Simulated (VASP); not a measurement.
# MoS2 in VASP: single point with LDA

Aim: the single point of MoS2 with LDA.

Program: VASP 6.6.1. These are calculated values, not measurements. Logs are shortened: lines on timing, memory, paths and dates and some standing lists are left out, and cuts for length are marked.

## (1) The cell of the first run

The cell holds a slab with vacuum, 9 atoms: a = 3.184 Å, b = 3.184 Å, c = 28.387 Å, α = 90.00°, β = 90.00°, γ = 120.00°.

## (2) Single point, LDA

File INCAR:

```
  PREC = Accurate
  ENCUT = 500
  EDIFF = 1E-6
  ISMEAR = 1
  SIGMA = 0.05
  LREAL = False
  LASPH = True
  NELM = 120
  ALGO = Normal
  ISIF = 2
  LWAVE = False
  LCHARG = False
  NBANDS = 49
  GGA_COMPAT = False
```

File KPOINTS:

```
Automatic mesh
0
Gamma
  8 8 1
```

File POSCAR:

```
MoS2
1.0
    3.1840160000      0.0000000000      0.0000000000
   -1.5920080000      2.7574380000      0.0000000000
    0.0000000000      0.0000000000     28.3873200000
Mo S
3 6
Direct
    0.6666670000      0.3333330000      0.0000000000
    0.3333330000      0.6666670000      0.7718350000
    0.3333330000      0.6666670000      0.2281650000
    0.3333330000      0.6666670000      0.0546660000
    0.6666670000      0.3333330000      0.8265070000
    0.6666670000      0.3333330000      0.2828120000
    0.3333330000      0.6666670000      0.9453340000
    0.6666670000      0.3333330000      0.7171880000
    0.6666670000      0.3333330000      0.1734930000
```

Potentials or basis: VASP PAW LDA potentials, release 64 (Mo_sv, S).

Run with:

```bash
$ cat potpaw_LDA.64/Mo_sv/POTCAR potpaw_LDA.64/S/POTCAR > POTCAR
$ mpirun -np 1 vasp_std > vasp.out
```

OUTCAR:

```text
PREC = Accurate
   ENCUT = 500
   EDIFF = 1E-6
   ISMEAR = 1
   LREAL = False
   LASPH = True
   NELM = 120
   ISIF = 2

 ion  position               nearest neighbor table
   1  0.667  0.333  0.000-   4 2.41   7 2.41   4 2.41   7 2.41   4 2.41   7 2.41
   2  0.333  0.667  0.772-   8 2.41   8 2.41   8 2.41   5 2.41   5 2.41   5 2.41
   3  0.333  0.667  0.228-   6 2.41   6 2.41   6 2.41   9 2.41   9 2.41   9 2.41
   4  0.333  0.667  0.055-   1 2.41   1 2.41   1 2.41
   5  0.667  0.333  0.827-   2 2.41   2 2.41   2 2.41
   6  0.667  0.333  0.283-   3 2.41   3 2.41   3 2.41
   7  0.333  0.667  0.945-   1 2.41   1 2.41   1 2.41
   8  0.667  0.333  0.717-   2 2.41   2 2.41   2 2.41
   9  0.667  0.333  0.173-   3 2.41   3 2.41   3 2.41

  LATTYP: Found a hexagonal cell.
 ALAT       =     3.1840160000
 C/A-ratio  =     8.9155707760

  Lattice vectors:

 A1 = (   3.1840160000,   0.0000000000,   0.0000000000)
 A2 = (  -1.5920080000,   2.7574380000,   0.0000000000)
 A3 = (   0.0000000000,   0.0000000000,  28.3873200000)

Analysis of symmetry for initial positions (statically):
=====================================================================
 Subroutine PRICEL returns:
 Original cell was already a primitive cell.

 Routine SETGRP: Setting up the symmetry group for a
 hexagonal supercell.

 Subroutine GETGRP returns: Found 12 space group operations
 (whereof 12 operations were pure point group operations)
 out of a pool of 24 trial point group operations.

The static configuration has the point symmetry D_3h.

Analysis of symmetry for dynamics (positions and initial velocities):
=====================================================================
 Subroutine PRICEL returns:
 Original cell was already a primitive cell.

 Routine SETGRP: Setting up the symmetry group for a
 hexagonal supercell.

 Subroutine GETGRP returns: Found 12 space group operations
 (whereof 12 operations were pure point group operations)
 out of a pool of 24 trial point group operations.

The dynamic configuration has the point symmetry D_3h.

 Subroutine INISYM returns: Found 12 space group operations
 (whereof 12 operations are pure point group operations),
 and found     1 'primitive' translations

----------------------------------------------------------------------------------------

                                     Primitive cell

  volume of cell :     249.2329

  direct lattice vectors                    reciprocal lattice vectors
[... 95 lines left out ...]
   TEBEG  =    0.0;   TEEND  =   0.0 temperature during run
   PSTRESS=    0.0 pullay stress
   NELECT =      78.0000    total number of electrons
   NUPDOWN=      -1.0000    fix difference up-down
   EMIN   =  10.00;   EMAX   =-10.00  energy-range for DOS
   EFERMI =   0.00;   METHOD = LEGACY
   ISMEAR =     1;   SIGMA  =   0.05  broadening in eV -4-tet -1-fermi 0-gaus
   EFERMI_NEDOS =   21; number of points for ismear=-14 and -15
   IALGO  =     38    algorithm
   IMIX   =      4    mixing-type and parameters
     AMIX     =   0.40;   BMIX     =  1.00
     AMIX_MAG =   1.60;   BMIX_MAG =  1.00
  volume/ion in A,a.u.               =      27.69       186.88
  Fermi-wavevector in a.u.,A,eV,Ry     =   1.111487  2.100407 16.808697  1.235404
  Thomas-Fermi vector in A             =   2.248051
   LORBIT       =      0    0 simple, 1 ext, 2 COOP (PROOUT), +10 PAW based schemes
   GGA     = CA    functional components
   LHFCALC =     F    Hartree Fock is set to
   AEXX    =    0.0000 exact exchange contribution
   IVDW    =     0    specifies the selected vdW correction
   LEPSILON=     F    determine dielectric tensor
   LRPA    =     F    only Hartree local field effects (RPA)
 non-spin polarized calculation
 Methfessel and Paxton  Order N= 1 SIGMA  =   0.05
  energy-cutoff  :      500.00
  volume of cell :      249.23
 maximum number of plane-waves:      6372
 NGX is ok and might be reduce to    24

 number of electron      77.9999991 magnetization

 Free energy of the ion-electron system (eV)
  ---------------------------------------------------
  ext. energy  EPLUGINS =         0.00000000
  ---------------------------------------------------
  free energy    TOTEN  =       -73.14299936 eV

  energy without entropy =      -73.14304465  energy(sigma->0) =      -73.14301446

 E-fermi :   2.6216     XC(G=0):  -7.6365

 val. band max:        2.5795232129   @ k =   0.0000   0.0000   0.0000
 cond. band min:       3.9137866885   @ k =   0.2500   0.1250   0.0000
 fundamental gap:      1.3342634756
 Fermi energy:         2.6216173231

 k-point     1 :       0.0000    0.0000    0.0000
  band No.  band energies     occupation
      1     -58.3846      2.00000
      2     -58.3839      2.00000
      3     -58.3839      2.00000
      4     -32.7290      2.00000
      5     -32.7284      2.00000
      6     -32.7284      2.00000
[... 509 lines left out ...]
     48       5.5326      0.00000
     49       6.7081      0.00000

------------------------ aborting loop because EDIFF is reached ----------------------------------------

  FORCE on cell =-STRESS in cart. coord.  units (eV):
  Direction    XX          YY          ZZ          XY          YZ          ZX
  --------------------------------------------------------------------------------------
  -------------------------------------------------------------------------------------
  Total       -6.6709110     -6.6709074     -4.2185668      0.0000000      0.0000000      0.0000000
  in kB      -42.8835110    -42.8834879    -27.1187783      0.0000000      0.0000000      0.0000000
  external PRESSURE =     -37.6285924 kB  Pullay stress =       0.0000000 kB

 VOLUME and BASIS-vectors are now :
 -----------------------------------------------------------------------------
  energy-cutoff  :      500.00
  volume of cell :      249.23
      direct lattice vectors                 reciprocal lattice vectors
     3.184016000  0.000000000  0.000000000     0.314068774  0.181327740  0.000000000
    -1.592008000  2.757438000  0.000000000     0.000000000  0.362655479  0.000000000
     0.000000000  0.000000000 28.387320000     0.000000000  0.000000000  0.035226996

 POSITION                                       TOTAL-FORCE (eV/Angst)
 -----------------------------------------------------------------------------------
      1.59201      0.91915      0.00000         0.000000     -0.000000      0.000000
     -0.00000      1.83829     21.91033         0.000000      0.000000      0.002499
     -0.00000      1.83829      6.47699         0.000000      0.000000     -0.002499
     -0.00000      1.83829      1.55182        -0.000000     -0.000000     -0.291621
      1.59201      0.91915     23.46232         0.000000     -0.000000     -0.291706
      1.59201      0.91915      8.02827        -0.000000     -0.000000     -0.378633
     -0.00000      1.83829     26.83550        -0.000000      0.000000      0.291621
      1.59201      0.91915     20.35905        -0.000000     -0.000000      0.378633
      1.59201      0.91915      4.92500         0.000000     -0.000000      0.291706
 -----------------------------------------------------------------------------------
    total drift:                                0.001290     -0.000753      0.000000

  FREE ENERGIE OF THE ION-ELECTRON SYSTEM (eV)
  ---------------------------------------------------
  free  energy   TOTEN  =       -73.1429993588 eV

  energy  without entropy=      -73.1430446549  energy(sigma->0) =      -73.14301446
```

OSZICAR:

```text
N       E                     dE             d eps       ncg     rms          rms(c)
DAV:   1     0.691784641845E+03    0.69178E+03   -0.41538E+04  1148   0.139E+03
DAV:   2    -0.254820526464E+02   -0.71727E+03   -0.69262E+03  1146   0.365E+02
DAV:   3    -0.759251885001E+02   -0.50443E+02   -0.49271E+02  1248   0.833E+01
[... 17 lines left out ...]
DAV:  21    -0.731429898108E+02   -0.23617E-04   -0.77730E-07   776   0.240E-03    0.224E-03
DAV:  22    -0.731429961959E+02   -0.63850E-05   -0.17638E-07   728   0.108E-03    0.154E-03
DAV:  23    -0.731429978261E+02   -0.16302E-05   -0.39089E-08   640   0.556E-04    0.625E-04
DAV:  24    -0.731429993140E+02   -0.14879E-05   -0.70587E-08   688   0.705E-04    0.391E-04
DAV:  25    -0.731429993588E+02   -0.44764E-07   -0.71689E-09   616   0.262E-04
   1 F= -.73142999E+02 E0= -.73143014E+02  d E =0.452961E-04
```

stdout:

```text
POSCAR found type information on POSCAR MoS
 POSCAR found :  2 types and       9 ions
 scaLAPACK will be used
 LDA part: xc-table for (Slater(with rela. corr.)+CA(PZ))
 , standard interpolation
 POSCAR, INCAR and KPOINTS ok, starting setup
 FFT: planning ... GRIDC
 FFT: planning ... GRID_SOFT
 FFT: planning ... GRID
 WAVECAR not read
 entering main loop
```

Wall time 2.8 min (1 thread of Intel Xeon (Emerald Rapids), shared host); peak memory 0.31 GiB.

What came out:

```yaml
Free_energy: -73.1430 eV
Largest_force: 0.379 eV/Å
Band_gap_on_the_k_mesh: 1.33 eV (least direct gap 1.94 eV)
```

Forces on the atoms (eV/Å):
```
Mo   0.000  0.000  0.000
Mo   0.000  0.000  0.002
Mo   0.000  0.000 -0.002
S    0.000  0.000 -0.292
S    0.000  0.000 -0.292
S    0.000  0.000 -0.379
S    0.000  0.000  0.292
S    0.000  0.000  0.379
S    0.000  0.000  0.292
```

Caveat: there is no dipole correction, which matters where the two faces differ.
